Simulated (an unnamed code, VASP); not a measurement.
One calculation of ZrSi2, two programs

```
Zr Si
1.0
    -1.81994    1.81994    7.81405
     1.81994   -1.81994    7.81405
     1.81994    1.81994   -7.81405
Zr Si
2 4
Cartesian
  0.0000 0.0000 0.0000
  0.0000 1.8199 3.9070
  0.0000 0.0000 6.5930
  1.8199 0.0000 2.6860
  1.8199 0.0000 5.1281
  0.0000 0.0000 9.0351
```

Alike in both runs: functional PBE; k mesh 14 × 14 × 14; occupations gaussian, width 0.1 eV; no spin polarisation.

The unnamed code relaxed the structure, and its values are those at the end. VASP's run is a single point on that final structure, the one shown.

|  | VASP | unnamed code |
| --- | --- | --- |
| version | VASP 6.6.1 | unnamed code |
| potentials or method | VASP PAW PBE potentials, release 64 (Zr_sv, Si) | scalar-relativistic, plane waves, PAW |
| plane-wave cutoff (eV) | 520 | 420 |
| valence electrons in the cell | 40 | 40 |

|  | VASP | unnamed code | unnamed code less VASP |
| --- | --- | --- | --- |
| gap on the k mesh at the Fermi level (eV) | none | none | - |
| pressure (GPa) | 0.0 | 0.0 | +0.02 |
| rms of the force components (eV/Å) | 0.006 | 0.000 | -0.0063 |

A gap of «none» marks a metal or a gap that the smearing closes.

Cost of the runs:

|  | unnamed code | VASP |
| --- | --- | --- |
| wall time | 7.5 min | not given |
| run on | 1 thread | 1 core |
| processor | Arm Neoverse V1 | Intel Xeon 8259CL |
| launch command | `dft run input.yaml --threads 1 --pin off --max-ram 2560MiB --backend cpu --events-out ev --progress --plain --runs-dir out` | `mpirun -np 1 vasp_std > vasp.out` |

Each run was timed once on a shared host, so it is rough. The unnamed code's time covers its whole relaxation, of 11 steps. The unnamed code was a development build.
